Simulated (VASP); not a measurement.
Set up this calculation in VASP 6.6.1, as the native input.

```
Task                   : single point
Functional             : PBE
Potentials or basis    : VASP PAW PBE potentials, release 64 (Te, Mo_sv, Pt)
Cutoff                 : 500 eV
k mesh                 : 3 × 3 × 4
Occupations            : gaussian, width 0.2 eV
Spin                   : no spin polarisation
Dipole correction      : no
Further INCAR settings : ALGO = Normal; EDIFF = 1e-06; NBANDS = 33
```

The structure of Te2Mo2Pt lies in POSCAR:

```
Te2Mo2Pt
1.0
    5.1429273319      0.0000000000      0.0000000000
    0.0000000000      5.1429273319      0.0000000000
    0.0000000000      0.0000000000      5.1175112541
Te Mo Pt
2 2 1
Direct
    0.0000000000      0.5000000000      0.0000000000
    0.5000000000      0.0000000000      0.0000000000
    0.0000000000      0.5000000000      0.5000000000
    0.5000000000      0.0000000000      0.5000000000
    0.0000000000      0.0000000000      0.0000000000
```

The cell was generated, and may not be a known phase.

These files were run (other wordings do the same):

INCAR

```
SYSTEM = Te2Mo2Pt
PREC = Accurate
ENCUT = 500
EDIFF = 1E-6
ISMEAR = 0
SIGMA = 0.2
LREAL = .False.
LASPH = .True.
NELM = 120
ALGO = Normal
ISIF = 2
LWAVE = .False.
LCHARG = .False.
GGA = PE
NBANDS = 33
GGA_COMPAT = .False.
```

KPOINTS

```
Automatic mesh
0
Gamma
  3 3 4
  0 0 0
```

Potentials or basis: VASP PAW PBE potentials, release 64 (Te, Mo_sv, Pt).

The run is started by

```bash
$ cat potpaw_PBE.64/Te/POTCAR potpaw_PBE.64/Mo_sv/POTCAR potpaw_PBE.64/Pt/POTCAR > POTCAR
$ mpirun -np 1 vasp_std > vasp.out
```

It gave:

```json
{
  "Pressure": "0.0 GPa",
  "Band gap on the k mesh": "zero (bands 25 and 26 overlap by 0.88 eV)"
}
```

Caveat: the k points lie up to 0.41 Å⁻¹ apart, too coarse for converged energies and pressures of a metal; spin-orbit coupling is left out, which moves the levels of the heavy elements.

Wall time 53 s on 1 thread of Intel Xeon 8481C, with other jobs on the host, peak memory 0.25 GiB.
